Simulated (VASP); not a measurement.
Wanted: the native input for a VASP 6.6.1 run.

```
Task                   : single point
Functional             : PBE
Potentials or basis    : VASP PAW PBE potentials, release 64 (Cd, P)
Cutoff                 : 520 eV
k mesh                 : 6 × 6 × 8
Occupations            : gaussian, width 0.1 eV
Spin                   : no spin polarisation
Dipole correction      : no
Further INCAR settings : ALGO = Fast; EDIFF = 1e-06; NBANDS = 37
```

The structure of CdP3 lies in POSCAR:

```
CdP3
1.0
    7.1159935289      0.0000000000      0.0000000000
   -3.5579967644      6.1626311692      0.0000000000
    0.0000000000      0.0000000000      5.1512256930
Cd P
2 6
Direct
    0.3333333333      0.6666666667      0.2500000000
    0.6666666667      0.3333333333      0.7500000000
    0.8970768686      0.7941537371      0.2500000000
    0.1029231314      0.8970768686      0.7500000000
    0.2058462629      0.1029231314      0.2500000000
    0.1029231314      0.2058462629      0.7500000000
    0.8970768686      0.1029231314      0.2500000000
    0.7941537371      0.8970768686      0.7500000000
```

The input as run:

INCAR

```
  PREC = Accurate
  ENCUT = 520
  EDIFF = 1E-6
  ISMEAR = 0
  SIGMA = 0.1
  LREAL = F
  LASPH = T
  NELM = 100
  ALGO = Fast
  ISIF = 2
  LWAVE = F
  LCHARG = T
  GGA = PE
  LELF = T
  LVHAR = T
  NBANDS = 37
```

KPOINTS

```
Automatic mesh
0
Gamma
  6 6 8
```

Potentials or basis: VASP PAW PBE potentials, release 64 (Cd, P).

Run with:

```bash
$ cat potpaw_PBE.64/Cd/POTCAR potpaw_PBE.64/P/POTCAR > POTCAR
$ mpirun -np 1 vasp_std > vasp.out
```

Results of the run:

- Pressure: -0.2 GPa
- Largest force: 0.102 eV/Å
- Band gap on the k mesh: zero (bands 27 and 28 overlap by 1.36 eV)

Wall time 11 min on 1 thread of Oxide Virtual Turin-like Processor (shared host), peak memory 0.43 GiB.
